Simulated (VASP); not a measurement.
Input of a VASP 6.6.1 run:

INCAR

```
SYSTEM = AlGa2As3
  PREC = Accurate
  ENCUT = 600
  EDIFF = 1E-6
  ISMEAR = 0
  SIGMA = 0.1
  LREAL = .False.
  LASPH = .True.
  NELM = 100
  ALGO = Normal
  ISIF = 3
  LWAVE = .False.
  LCHARG = .False.
  GGA = PE
  IBRION = 2
  NSW = 65
  EDIFFG = -0.01
```

KPOINTS

```
regular mesh
0
Gamma
  12 12 4
  0 0 0
```

POSCAR

```
AlGa2As3
1.0
    4.0583858234      0.0000000000      0.0000000000
   -2.0291929117      3.5146652214      0.0000000000
    0.0000000000      0.0000000000      9.9409744466
Al As Ga
1 3 2
Direct
    0.0000000000      0.0000000000      0.0000000000
    0.6666666667      0.3333333333      0.4166666667
    0.3333333333      0.6666666667      0.0833333333
    0.0000000000      0.0000000000      0.7500000000
    0.3333333333      0.6666666667      0.3333333333
    0.6666666667      0.3333333333      0.6666666667
```

Potentials or basis: VASP PAW PBE potentials, release 64 (Al, As, Ga_d).

Run with:

```bash
$ cat potpaw_PBE.64/Al/POTCAR potpaw_PBE.64/As/POTCAR potpaw_PBE.64/Ga_d/POTCAR > POTCAR
$ mpirun -np 1 vasp_std > vasp.out
```

Problem. Predict the band gap on the k mesh.

Solution. 0.52 eV, direct.

Problem. Predict the space group after relaxing (to 0.05 Å).

Solution. P3m1 (No. 156).

Problem. Estimate the relaxed volume.

Solution. 23.70 Å³/atom.

Problem. What does it give for the relaxed cell?

Solution. a = 4.063 Å, b = 4.063 Å, c = 9.949 Å, α = 90.00°, β = 90.00°, γ = 120.00°.

Forces on the atoms (eV/Å):
```
Al   0.000  0.000 -0.001
As   0.000  0.000  0.000
As   0.000  0.000  0.003
As   0.000  0.000  0.002
Ga   0.000  0.000 -0.006
Ga   0.000  0.000  0.003
```

Expect the measured gap to be larger: semilocal functionals such as PBE lack the derivative discontinuity.

Time and hardware: the PBE cell relaxation behind this (6 atoms in its input) took 12 min on one MPI rank of Intel Xeon 6975P-C (Granite Rapids). The host was shared with other jobs.
